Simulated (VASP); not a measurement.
A run of VASP 6.6.1:

Contents of INCAR:

```
PREC = Accurate ; ENCUT = 520
EDIFF = 1E-6 ; ISMEAR = -1
SIGMA = 0.01 ; LREAL = F
LASPH = T ; NELM = 120
ALGO = Normal ; ISIF = 2
LWAVE = F ; LCHARG = F
GGA = PE ; NBANDS = 82
NELECT = 134.0 ; GGA_COMPAT = F
```

The input KPOINTS:

```
regular mesh
0
Gamma
  1 1 1
```

Contents of POSCAR:

```
TaSi6O16
1.0
    0.0000000000      5.0813926900      7.0944098900
    5.0813926900      0.0000000000      7.0944098900
    5.0813926900      5.0813926900      0.0000000000
Si Ta O
6 1 16
Direct
    0.2621461415      0.2486433472      0.4413173022
    0.7940274253      0.7188805073      0.9640037966
    0.5942829955      0.1507858801      0.6404127627
    0.4000321587      0.8297690701      0.3813551975
    0.8681340709      0.3481654006      0.8524987425
   -0.0220362966      0.0009709786      0.2802993516
    0.3207630320      0.5529985769     -0.0877847774
    0.0372789596      0.3140995255      0.6170111539
    0.6207823767      0.7446555033      0.1938812899
    0.4640505220      0.2957498115      0.8054329432
    0.9566161752      0.8235400598      0.3343102302
    0.4169288789      0.2294621629      0.5312570406
    1.0090023278      0.6834213108      0.9382655972
    0.1951845208      0.9509411085      0.2909568091
    0.6508537194      0.4038269540      0.8614476257
   -0.0366909159      0.1488786824      0.0410698335
    0.3909361679      0.6638156883      0.5875465638
    0.3774261212      0.0079567425      0.4371462318
    0.8531745720      0.5224172181      0.9065811772
    0.2957072231      0.7465133583      0.9707782451
    0.7835804894      0.1588246019      0.4599498546
    0.2659407732      0.3863050192      0.2067778586
    0.6724890506      0.9181581174      0.7853382522
```

Potentials or basis: VASP PAW PBE potentials, release 64 (Si, Ta_pv, O).

Run with:

```sh
$ cat potpaw_PBE.64/Si/POTCAR potpaw_PBE.64/Ta_pv/POTCAR potpaw_PBE.64/O/POTCAR > POTCAR
$ mpirun -np 1 vasp_gam > vasp.out
```

Hardware: 1 thread of AMD EPYC 9R45 96-Core Processor (Zen 5), on a shared host.

How long does it take, and how much memory?

Run time: 46 s on 1 thread of AMD EPYC 9R45 96-Core Processor (Zen 5) (shared host), peak memory 0.53 GiB. Counts: scf iterations 17, k points 1.
